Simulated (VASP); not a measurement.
# CoSi2 (I4/mmm) in VASP: a series of runs

CoSi2 is run at these levels: PBE; tasks: single point.

Program: VASP 6.6.1. These are calculated values, not measurements. Logs are shortened: lines on timing, memory, paths and dates and some standing lists are left out, and cuts for length are marked.

**1. The cell of the first run**

It takes space group I4/mmm (No. 139, tetragonal). The conventional cell has a = 3.885 Å, b = 3.885 Å, c = 5.360 Å, α = 90.00°, β = 90.00°, γ = 90.00°. Within 3.1 Å of Co (site symmetry 4/mmm) lie 8 Si at 2.36 Å. Si (site symmetry -4m2) has 4 Co at 2.36 Å and 6 Si at 2.68 to 2.75 Å within 3.1 Å.

**2. Single point, PBE (strain +0.025 along x and y, +0.000 along z)**

Contents of INCAR:

```
SYSTEM = CoSi2
PREC = Accurate
ENCUT = 520
EDIFF = 1E-6
ISMEAR = 0
SIGMA = 0.15
LREAL = .False.
LASPH = .True.
NELM = 60
ALGO = Normal
ISIF = 2
LWAVE = .False.
LCHARG = .False.
GGA = PE
NBANDS = 16
```

Contents of KPOINTS:

```
Automatic mesh
0
Gamma
  16 16 16
  0 0 0
```

Contents of POSCAR:

```
CoSi2
1.0
    0.0000000000      2.7469375362      2.6799390597
    2.7469375362      0.0000000000      2.6799390597
    2.7469375362      2.7469375362      0.0000000000
Co Si
1 2
Direct
    0.0000000000      0.0000000000      0.0000000000
    0.2500000000      0.2500000000      0.2500000000
    0.7500000000      0.7500000000      0.7500000000
```

Potentials or basis: VASP PAW PBE potentials, release 64 (Co, Si).

Run with:

```console
$ cat potpaw_PBE.64/Co/POTCAR potpaw_PBE.64/Si/POTCAR > POTCAR
$ mpirun -np 1 vasp_std > vasp.out
```

OUTCAR:

```text
SYSTEM = CoSi2
   PREC = Accurate
   ENCUT = 520
   EDIFF = 1E-6
   ISMEAR = 0
   LREAL = .False.
   LASPH = .True.
   NELM = 60
   ISIF = 2
   GGA = PE

 ion  position               nearest neighbor table
   1  0.000  0.000  0.000-   3 2.36   3 2.36   3 2.36   2 2.36   2 2.36   2 2.36   3 2.36   2 2.36

   2  0.250  0.250  0.250-   1 2.36   1 2.36   1 2.36   1 2.36   3 2.68   3 2.68   3 2.75   3 2.75
                             3 2.75   3 2.75
   3  0.750  0.750  0.750-   1 2.36   1 2.36   1 2.36   1 2.36   2 2.68   2 2.68   2 2.75   2 2.75
                             2 2.75   2 2.75

  LATTYP: Found a body centered tetragonal cell.
 ALAT       =     3.8847563187
 C/A-ratio  =     1.3797205487

  Lattice vectors:

 A1 = (   0.0000000000,  -2.7469375362,  -2.6799390597)
 A2 = (   0.0000000000,   2.7469375362,  -2.6799390597)
 A3 = (   2.7469375362,   0.0000000000,   2.6799390597)

Analysis of symmetry for initial positions (statically):
=====================================================================
 Subroutine PRICEL returns:
 Original cell was already a primitive cell.

 Routine SETGRP: Setting up the symmetry group for a
 body centered tetragonal supercell.

 Subroutine GETGRP returns: Found 16 space group operations
 (whereof 16 operations were pure point group operations)
 out of a pool of 16 trial point group operations.

The static configuration has the point symmetry D_4h.

Analysis of symmetry for dynamics (positions and initial velocities):
=====================================================================
 Subroutine PRICEL returns:
 Original cell was already a primitive cell.

 Routine SETGRP: Setting up the symmetry group for a
 body centered tetragonal supercell.

 Subroutine GETGRP returns: Found 16 space group operations
 (whereof 16 operations were pure point group operations)
 out of a pool of 16 trial point group operations.

The dynamic configuration has the point symmetry D_4h.

 Subroutine INISYM returns: Found 16 space group operations
 (whereof 16 operations are pure point group operations),
 and found     1 'primitive' translations

----------------------------------------------------------------------------------------

                                     Primitive cell

  volume of cell :      40.4438

  direct lattice vectors                    reciprocal lattice vectors
     0.000000000  2.746937536  2.679939060    -0.182020884  0.182020884  0.186571407
     2.746937536  0.000000000  2.679939060     0.182020884 -0.182020884  0.186571407
     2.746937536  2.746937536  0.000000000     0.182020884  0.182020884 -0.186571407

  length of vectors
     3.837673669  3.837673669  3.884756319     0.317918377  0.317918377  0.317918377

  position of ions in fractional coordinates (direct lattice)
     0.000000000  0.000000000  0.000000000
     0.250000000  0.250000000  0.250000000
     0.750000000  0.750000000  0.750000000

  ion indices of the primitive-cell ions
   primitive index   ion index
                 1           1
                 2           2
                 3           3

----------------------------------------------------------------------------------------

 KPOINTS: Automatic mesh

Automatic generation of k-mesh.
 Grid dimensions read from file:
 generate k-points for:   16   16   16

 Generating k-lattice:

  Cartesian coordinates                     Fractional coordinates (reciprocal lattice)
    -0.011376305  0.011376305  0.011660713     0.062500000  0.000000000  0.000000000
     0.011376305 -0.011376305  0.011660713     0.000000000  0.062500000  0.000000000
     0.011376305  0.011376305 -0.011660713     0.000000000  0.000000000  0.062500000

  Length of vectors
     0.019869899  0.019869899  0.019869899

  Shift w.r.t. Gamma in fractional coordinates (k-lattice)
     0.000000000  0.000000000  0.000000000

 Subroutine IBZKPT returns following result:
 ===========================================

 Found    349 irreducible k-points:

 Following reciprocal coordinates:
            Coordinates               Weight
  0.000000  0.000000  0.000000      1.000000
  0.062500  0.000000  0.000000      8.000000
  0.125000  0.000000  0.000000      8.000000
  0.187500  0.000000  0.000000      8.000000
  0.250000  0.000000  0.000000      8.000000
  0.312500  0.000000  0.000000      8.000000
[... 16 lines left out ...]
 -0.125000  0.062500  0.000000      8.000000
 -0.062500  0.062500  0.000000      4.000000
 [... further k-points ...]
   k-points           NKPTS =    349   k-points in BZ     NKDIM =    349   number of bands    NBANDS=     16
   number of dos      NEDOS =    301   number of ions     NIONS =      3
   total plane-waves  NPLWV =  27000
   dimension x,y,z NGX =    30 NGY =   30 NGZ =   30
   dimension x,y,z NGXF=    60 NGYF=   60 NGZF=   60
   ions per type =               1   2
   NGX,Y,Z   is equivalent  to a cutoff of  13.00, 13.00, 12.84 a.u.
   NGXF,Y,Z  is equivalent  to a cutoff of  25.99, 25.99, 25.68 a.u.
 SYSTEM =  CoSi2
   PREC   = accura    normal or accurate (medium, high low for compatibility)
   ISTART =      0    job   : 0-new  1-cont  2-samecut
   ICHARG =      2    charge: 1-file 2-atom 10-const
   ISPIN  =      1    spin polarized calculation?
   LNONCOLLINEAR =      F non collinear calculations
   LSORBIT =      F    spin-orbit coupling
   LASPH  =      T    aspherical Exc in radial PAW
   ENCUT  =  520.0 eV  38.22 Ry    6.18 a.u.   7.14  7.14  7.22*2*pi/ulx,y,z
   NELM   =     60;   NELMIN=  2; NELMDL= -5     # of ELM steps
   EDIFF  = 0.1E-05   stopping-criterion for ELM
   LREAL  =      F    real-space projection
   EDIFFG = 0.1E-04   stopping-criterion for IOM
   NSW    =      0    number of steps for IOM
   IBRION =     -1    ionic relax: 0-MD 1-quasi-New 2-CG
   NFREE  =      0    steps in history (QN), initial steepest desc. (CG)
   ISIF   =      2    stress and relaxation
   ISYM   =      2    0-nonsym 1-usesym 2-fastsym
   POTIM  = 0.5000    time-step for ionic-motion
   TEBEG  =    0.0;   TEEND  =   0.0 temperature during run
   PSTRESS=    0.0 pullay stress
   NELECT =      17.0000    total number of electrons
   NUPDOWN=      -1.0000    fix difference up-down
   EMIN   =  10.00;   EMAX   =-10.00  energy-range for DOS
   EFERMI =   0.00;   METHOD = LEGACY
   ISMEAR =     0;   SIGMA  =   0.15  broadening in eV -4-tet -1-fermi 0-gaus
   EFERMI_NEDOS =   21; number of points for ismear=-14 and -15
   IALGO  =     38    algorithm
   IMIX   =      4    mixing-type and parameters
     AMIX     =   0.40;   BMIX     =  1.00
     AMIX_MAG =   1.60;   BMIX_MAG =  1.00
  volume/ion in A,a.u.               =      13.48        90.98
  Fermi-wavevector in a.u.,A,eV,Ry     =   1.226329  2.317426 20.461566  1.503883
  Thomas-Fermi vector in A             =   2.361334
   LORBIT       =      0    0 simple, 1 ext, 2 COOP (PROOUT), +10 PAW based schemes
   GGA     = PE    functional components
   LHFCALC =     F    Hartree Fock is set to
   AEXX    =    0.0000 exact exchange contribution
   IVDW    =     0    specifies the selected vdW correction
   LEPSILON=     F    determine dielectric tensor
   LRPA    =     F    only Hartree local field effects (RPA)
 non-spin polarized calculation
 Gauss-broadening in eV      SIGMA  =   0.15
  energy-cutoff  :      520.00
  volume of cell :       40.44
 maximum number of plane-waves:      1102
 NGX is ok and might be reduce to    30
   NGX = 15   NGY = 15   NGZ = 15

 number of electron      16.9999997 magnetization

 Free energy of the ion-electron system (eV)
  ---------------------------------------------------
  ext. energy  EPLUGINS =         0.00000000
  ---------------------------------------------------
  free energy    TOTEN  =       -19.24442163 eV

  energy without entropy =      -19.23189387  energy(sigma->0) =      -19.23815775

 E-fermi :   9.4005     XC(G=0): -11.5110

 val. band max:        9.3960502957   @ k =   0.3750   0.0625   0.2500
 cond. band min:       9.4223712650   @ k =   0.4375   0.0625   0.1875
 fundamental gap:      0.0263209694
 Fermi energy:         9.4004755247

 k-point     1 :       0.0000    0.0000    0.0000
  band No.  band energies     occupation
      1      -3.3217      2.00000
      2       5.4816      2.00000
      3       5.6029      2.00000
      4       5.6029      2.00000
      5       7.6156      2.00000
      6       7.7200      2.00000
[... 8 lines left out ...]
     15      14.6111      0.00000
     16      15.4180      0.00000

 k-point     2 :       0.0625    0.0000    0.0000
  band No.  band energies     occupation
      1      -3.2647      2.00000
      2       5.3772      2.00000
      3       5.5661      2.00000
      4       5.6219      2.00000
      5       7.5985      2.00000
      6       7.7026      2.00000
[... 8 lines left out ...]
     15      14.5019      0.00000
     16      15.2019      0.00000

 k-point     3 :       0.1250    0.0000    0.0000
  band No.  band energies     occupation
      1      -3.0941      2.00000
      2       4.9502      2.00000
      3       5.6144      2.00000
      4       5.6761      2.00000
      5       7.5550      2.00000
      6       7.6576      2.00000
[... 8 lines left out ...]
     15      14.8208      0.00000
     16      14.9297      0.00000

 k-point     4 :       0.1875    0.0000    0.0000
  band No.  band energies     occupation
      1      -2.8118      2.00000
      2       4.3176      2.00000
      3       5.7079      2.00000
      4       5.7570      2.00000
      5       7.5075      2.00000
      6       7.6049      2.00000
[... 8 lines left out ...]
     15      15.1372      0.00000
     16      15.7874      0.00000

 k-point     5 :       0.2500    0.0000    0.0000
  band No.  band energies     occupation
      1      -2.4210      2.00000
      2       3.5564      2.00000
      3       5.8215      2.00000
      4       5.8490      2.00000
      5       7.4877      2.00000
      6       7.5733      2.00000
[... 8 lines left out ...]
     15      15.9897      0.00000
     16      16.6292      0.00000

 k-point     6 :       0.3125    0.0000    0.0000
  band No.  band energies     occupation
      1      -1.9267      2.00000
      2       2.7193      2.00000
      3       5.9319      2.00000
      4       5.9324      2.00000
      5       7.5287      2.00000
      6       7.5939      2.00000
[... 8 lines left out ...]
     15      16.9560      0.00000
     16      17.4938      0.00000

 k-point     7 :       0.3750    0.0000    0.0000
  band No.  band energies     occupation
      1      -1.3371      2.00000
      2       1.8536      2.00000
      3       5.9895      2.00000
      4       6.0184      2.00000
      5       7.6440      2.00000
      6       7.6485      2.00000
[... 8 lines left out ...]
     15      17.9993      0.00000
     16      18.4366      0.00000

 k-point     8 :       0.4375    0.0000    0.0000
  band No.  band energies     occupation
      1      -0.6713      2.00000
      2       1.0092      2.00000
      3       6.0190      2.00000
      4       6.0681      2.00000
      5       7.4284      2.00000
      6       7.8221      2.00000
[... 8 lines left out ...]
     15      19.0462      0.00000
     16      19.4491      0.00000

 k-point     9 :       0.5000    0.0000    0.0000
  band No.  band energies     occupation
      1      -0.1302      2.00000
      2       0.4063      2.00000
      3       6.0274      2.00000
      4       6.0837      2.00000
      5       7.3540      2.00000
      6       7.9176      2.00000
[... 8 lines left out ...]
     15      19.6707      0.00000
     16      20.1580      0.00000
[... 172 lines left out ...]
 k-point    19 :      -0.3750    0.0625    0.0000
  band No.  band energies     occupation
      1      -1.0922      2.00000
      2       1.6334      2.00000
      3       5.8692      2.00000
      4       6.0919      2.00000
      5       7.4449      2.00000
      6       7.5069      2.00000
[... 8 lines left out ...]
     15      18.0077      0.00000
     16      19.4918      0.00000

 k-point    20 :      -0.3125    0.0625    0.0000
  band No.  band energies     occupation
      1      -1.7064      2.00000
      2       2.4944      2.00000
      3       5.7760      2.00000
      4       6.0729      2.00000
      5       7.3541      2.00000
      6       7.7383      2.00000
[... 8 lines left out ...]
     15      17.0270      0.00000
     16      18.6056      0.00000

 k-point    21 :      -0.2500    0.0625    0.0000
  band No.  band energies     occupation
      1      -2.2298      2.00000
      2       3.3367      2.00000
      3       5.6774      2.00000
      4       5.9987      2.00000
      5       7.3078      2.00000
      6       7.6922      2.00000
[... 8 lines left out ...]
     15      16.1679      0.00000
     16      17.6518      0.00000

 k-point    22 :      -0.1875    0.0625    0.0000
  band No.  band energies     occupation
      1      -2.6523      2.00000
      2       4.1112      2.00000
      3       5.5850      2.00000
      4       5.8881      2.00000
      5       7.3494      2.00000
      6       7.6810      2.00000
[... 8 lines left out ...]
     15      15.5032      0.00000
     16      16.7047      0.00000

 k-point    23 :      -0.1250    0.0625    0.0000
  band No.  band energies     occupation
      1      -2.9678      2.00000
      2       4.7670      2.00000
      3       5.5120      2.00000
      4       5.7741      2.00000
      5       7.4357      2.00000
      6       7.6965      2.00000
[... 8 lines left out ...]
     15      15.4277      0.00000
     16      15.7931      0.00000

 k-point    24 :      -0.0625    0.0625    0.0000
  band No.  band energies     occupation
      1      -3.1727      2.00000
      2       5.2370      2.00000
      3       5.4789      2.00000
      4       5.6811      2.00000
      5       7.5276      2.00000
      6       7.7115      2.00000
[... 8 lines left out ...]
     15      14.6606      0.00000
     16      15.5902      0.00000

 [... further k-points ...]
[... 5 lines left out ...]
  --------------------------------------------------------------------------------------
  -------------------------------------------------------------------------------------
  Total       -2.1979125     -2.1979125     -1.6971914      0.0000000      0.0000000     -0.0000000
  in kB      -87.0699893    -87.0699893    -67.2339948      0.0000000      0.0000000     -0.0000000
  external PRESSURE =     -80.4579911 kB  Pullay stress =       0.0000000 kB

 VOLUME and BASIS-vectors are now :
 -----------------------------------------------------------------------------
  energy-cutoff  :      520.00
  volume of cell :       40.44
      direct lattice vectors                 reciprocal lattice vectors
     0.000000000  2.746937536  2.679939060    -0.182020884  0.182020884  0.186571407
     2.746937536  0.000000000  2.679939060     0.182020884 -0.182020884  0.186571407
     2.746937536  2.746937536  0.000000000     0.182020884  0.182020884 -0.186571407

 POSITION                                       TOTAL-FORCE (eV/Angst)
 -----------------------------------------------------------------------------------
      0.00000      0.00000      0.00000        -0.000000     -0.000000      0.000000
      1.37347      1.37347      1.33997        -0.000000     -0.000000     -0.000000
      4.12041      4.12041      4.01991         0.000000      0.000000      0.000000
 -----------------------------------------------------------------------------------
    total drift:                                0.000000     -0.000000     -0.000000

  FREE ENERGIE OF THE ION-ELECTRON SYSTEM (eV)
  ---------------------------------------------------
  free  energy   TOTEN  =       -19.2444216255 eV

  energy  without entropy=      -19.2318938706  energy(sigma->0) =      -19.23815775
```

It took 5.3 min on 1 thread of Intel Xeon 8259CL, shared host; peak memory 0.34 GiB.

What came out:

```yaml
Free_energy: -19.2444 eV
Pressure: -8.0 GPa
Band_gap_on_the_k_mesh: zero (an odd number of electrons rules out a gap without spin polarisation)
```

Caveat: the cell differs from its parent crystal (strain +0.025 along x and y, +0.000 along z); the cell stands under tension; the run has no spin polarisation.

(Continued in part 2 of 2.)
